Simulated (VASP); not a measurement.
# TiS2 (v_r1.b) in VASP: single point with PBEsol+D4

Aim: the single point of TiS2 (v_r1.b) with PBEsol+D4.

All numbers are computed with VASP 6.6.1; they aren't measurements. Logs are shortened: lines on timing, memory, paths and dates and some standing lists are left out, and cuts for length are marked.

## Step 1: The cell of the first run

The cell holds a slab with vacuum, 3 atoms: a = 3.294 Å, b = 3.294 Å, c = 24.420 Å, α = 90.00°, β = 90.00°, γ = 120.00°.

## Step 2: Single point, PBEsol+D4

Contents of INCAR:

```
SYSTEM = TiS2
ALGO     = Normal         ! electronic algorithm
DIPOL    = 0.5 0.5 0.626
EDIFF    = 1E-6           ! SCF threshold, eV
ENCUT    = 400            ! plane-wave cutoff, eV
GGA      = PS             ! functional
GGA_COMPAT= .FALSE.      
IDIPOL   = 3            
ISIF     = 2              ! what is computed and relaxed
ISMEAR   = 0              ! smearing method
IVDW     = 13             ! dispersion correction
LASPH    = .TRUE.         ! aspherical terms in the spheres
LCHARG   = .FALSE.        ! write CHGCAR
LDIPOL   = .TRUE.       
LREAL    = .FALSE.        ! projectors in reciprocal space
LWAVE    = .FALSE.        ! write WAVECAR
NBANDS   = 19             ! bands
NELM     = 120            ! most SCF steps
NELMDL   = -8           
PREC     = Accurate       ! precision mode
SIGMA    = 0.04           ! smearing width, eV
```

Contents of KPOINTS:

```
k-points
0
G
  12 12 1
  0 0 0
```

Contents of POSCAR:

```
TiS2
1.0
    3.2936230751      0.0000000000      0.0000000000
   -1.6468115375      2.8523612536      0.0000000000
    0.0000000000      0.0000000000     24.4200000000
S Ti
2 1
Direct
    0.3333333333      0.6666666667      0.5666415432
    0.6666666667      0.3333333333      0.6849706580
    0.0000000000      0.0000000000      0.6258321833
```

Potentials or basis: VASP PAW PBE potentials, release 64 (S, Ti_sv).

Run with:

```console
> cat potpaw_PBE.64/S/POTCAR potpaw_PBE.64/Ti_sv/POTCAR > POTCAR
> mpirun -np 1 vasp_std > vasp.out
```

OUTCAR:

```text
SYSTEM = TiS2
   EDIFF = 1E-6
   ENCUT = 400
   GGA = PS
   ISIF = 2
   ISMEAR = 0
   IVDW = 13
   LASPH = .TRUE.
   LREAL = .FALSE.
   NELM = 120
   NELMDL = -8
   PREC = Accurate

 ion  position               nearest neighbor table
   1  0.333  0.667  0.567-   3 2.39   3 2.39   3 2.39
   2  0.667  0.333  0.685-   3 2.39   3 2.39   3 2.39
   3  0.000  0.000  0.626-   2 2.39   2 2.39   2 2.39   1 2.39   1 2.39   1 2.39

  LATTYP: Found a hexagonal cell.
 ALAT       =     3.2936230751
 C/A-ratio  =     7.4143274574

  Lattice vectors:

 A1 = (   3.2936230751,   0.0000000000,   0.0000000000)
 A2 = (  -1.6468115375,   2.8523612536,   0.0000000000)
 A3 = (   0.0000000000,   0.0000000000,  24.4200000000)

Analysis of symmetry for initial positions (statically):
=====================================================================
 Subroutine PRICEL returns:
 Original cell was already a primitive cell.

 Routine SETGRP: Setting up the symmetry group for a
 hexagonal supercell.

 Subroutine GETGRP returns: Found  6 space group operations
 (whereof  6 operations were pure point group operations)
 out of a pool of 24 trial point group operations.

The static configuration has the point symmetry C_3v.

Analysis of symmetry for dynamics (positions and initial velocities):
=====================================================================
 Subroutine PRICEL returns:
 Original cell was already a primitive cell.

 Routine SETGRP: Setting up the symmetry group for a
 hexagonal supercell.

 Subroutine GETGRP returns: Found  6 space group operations
 (whereof  6 operations were pure point group operations)
 out of a pool of 24 trial point group operations.

The dynamic configuration has the point symmetry C_3v.

 Subroutine INISYM returns: Found  6 space group operations
 (whereof  6 operations are pure point group operations),
 and found     1 'primitive' translations

----------------------------------------------------------------------------------------

                                     Primitive cell

  volume of cell :     229.4162

  direct lattice vectors                    reciprocal lattice vectors
     3.293623075  0.000000000  0.000000000     0.303617013  0.175293364  0.000000000
    -1.646811538  2.852361254  0.000000000     0.000000000  0.350586728  0.000000000
[... 86 lines left out ...]
   NFREE  =      0    steps in history (QN), initial steepest desc. (CG)
   ISIF   =      2    stress and relaxation
   ISYM   =      2    0-nonsym 1-usesym 2-fastsym
   POTIM  = 0.5000    time-step for ionic-motion
   TEBEG  =    0.0;   TEEND  =   0.0 temperature during run
   PSTRESS=    0.0 pullay stress
   NELECT =      24.0000    total number of electrons
   NUPDOWN=      -1.0000    fix difference up-down
   EMIN   =  10.00;   EMAX   =-10.00  energy-range for DOS
   EFERMI =   0.00;   METHOD = LEGACY
   ISMEAR =     0;   SIGMA  =   0.04  broadening in eV -4-tet -1-fermi 0-gaus
   EFERMI_NEDOS =   21; number of points for ismear=-14 and -15
   IALGO  =     38    algorithm
   IMIX   =      4    mixing-type and parameters
     AMIX     =   0.40;   BMIX     =  1.00
     AMIX_MAG =   1.60;   BMIX_MAG =  1.00
  volume/ion in A,a.u.               =      76.47       516.06
  Fermi-wavevector in a.u.,A,eV,Ry     =   0.771384  1.457704  8.095916  0.595033
  Thomas-Fermi vector in A             =   1.872790
   LORBIT       =      0    0 simple, 1 ext, 2 COOP (PROOUT), +10 PAW based schemes
   GGA     = PS    functional components
   LHFCALC =     F    Hartree Fock is set to
   AEXX    =    0.0000 exact exchange contribution
   IVDW    =    13    specifies the selected vdW correction
   LEPSILON=     F    determine dielectric tensor
   LRPA    =     F    only Hartree local field effects (RPA)
 non-spin polarized calculation
 Gauss-broadening in eV      SIGMA  =   0.04
  energy-cutoff  :      400.00
  volume of cell :      229.42
 maximum number of plane-waves:      4213
 NGX is ok and might be reduce to    24
   NGX = 11   NGY = 11   NGZ = 79

 dipolmoment           0.000000      0.000000      0.000035 electrons x Angstroem

 number of electron      23.9999997 magnetization

 dipolmoment           0.000000      0.000000     -0.000174 electrons x Angstroem

 Free energy of the ion-electron system (eV)
  ---------------------------------------------------
  ext. energy  EPLUGINS =         0.00000000
  ---------------------------------------------------
  free energy    TOTEN  =       -21.04852535 eV

  energy without entropy =      -21.04785393  energy(sigma->0) =      -21.04818964

 E-fermi :  -2.9998     XC(G=0):  -2.9003

 val. band max:       -3.0056922579   @ k =   0.5000  -0.0000   0.0000
 cond. band min:      -2.9509008361   @ k =   0.4167  -0.0000   0.0000
 fundamental gap:      0.0547914217
 Fermi energy:        -2.9997821040

 k-point     1 :       0.0000    0.0000    0.0000
  band No.  band energies     occupation
      1     -60.1233      2.00000
      2     -36.4936      2.00000
      3     -36.4103      2.00000
      4     -36.4103      2.00000
      5     -16.7428      2.00000
      6     -15.5105      2.00000
[... 395 lines left out ...]
      6     -14.7590      2.00000
[... 11 lines left out ...]
     18       4.7278      0.00000
     19       5.4607      0.00000

------------------------ aborting loop because EDIFF is reached ----------------------------------------

 vacuum level on the upper side and lower side of the slab       (xc-potential included)        -0.009        -0.006

  DFT-D4 for vdW energy calculation

  Edisp (eV):   -0.34789

  FORCE on cell =-STRESS in cart. coord.  units (eV):
  Direction    XX          YY          ZZ          XY          YZ          ZX
  --------------------------------------------------------------------------------------
  -------------------------------------------------------------------------------------
  Total       0.77352     0.77352    -0.08721     0.00000     0.00000    -0.00000
  in kB       5.40206     5.40206    -0.60905     0.00000     0.00000    -0.00000
  external pressure =        3.40 kB  Pullay stress =        0.00 kB

 VOLUME and BASIS-vectors are now :
 -----------------------------------------------------------------------------
  energy-cutoff  :      400.00
  volume of cell :      229.42
      direct lattice vectors                 reciprocal lattice vectors
     3.293623075  0.000000000  0.000000000     0.303617013  0.175293364  0.000000000
    -1.646811538  2.852361254  0.000000000     0.000000000  0.350586728  0.000000000
     0.000000000  0.000000000 24.420000000     0.000000000  0.000000000  0.040950041

 POSITION                                       TOTAL-FORCE (eV/Angst)
 -----------------------------------------------------------------------------------
     -0.00000      1.90157     13.83739        -0.000000     -0.000000      0.003062
      1.64681      0.95079     16.72698         0.000000     -0.000000      0.007190
      0.00000      0.00000     15.28282        -0.000000      0.000000     -0.010253
 -----------------------------------------------------------------------------------
    total drift:                               -0.000000     -0.000000     -0.001094

  FREE ENERGIE OF THE ION-ELECTRON SYSTEM (eV)
  ---------------------------------------------------
  free  energy   TOTEN  =       -21.3964179097 eV

  energy  without entropy=      -21.3957464818  energy(sigma->0) =      -21.39608220

 vacuum level on the upper side and lower side of the slab         2.745         2.749
```

It took 52 s on 1 thread of Intel Xeon 6975P-C (Granite Rapids), shared host; peak memory 0.29 GiB.

Results:

* Free energy: -21.3964 eV
* Largest force: 0.010 eV/Å
* Band gap on the k mesh: zero (band 12 reaches -2.62 eV, above the bottom of band 13 at -3.01 eV)
* Dispersion energy per atom: -0.116 eV

Forces on the atoms (eV/Å):
```
S    0.000  0.000  0.003
S    0.000  0.000  0.007
Ti   0.000  0.000 -0.010
```

Levels at points of the mesh, in eV from the Fermi level:
```csv
k point,band 8,band 9,band 10,band 11,band 12,band 13,band 14,band 15,band 16,band 17
"(0.00, 0.00, 0.00)",-2.54,-2.54,-1.59,0.38,0.38,0.65,0.65,1.08,3.99,3.99
"(0.50, 0.00, 0.00)",-4.28,-3.01,-2.63,-1.98,-1.12,-0.01,1.89,2.35,3.99,4.51
```

Caveat: the PAW data sets were made with another functional, which shifts forces and pressure a little.
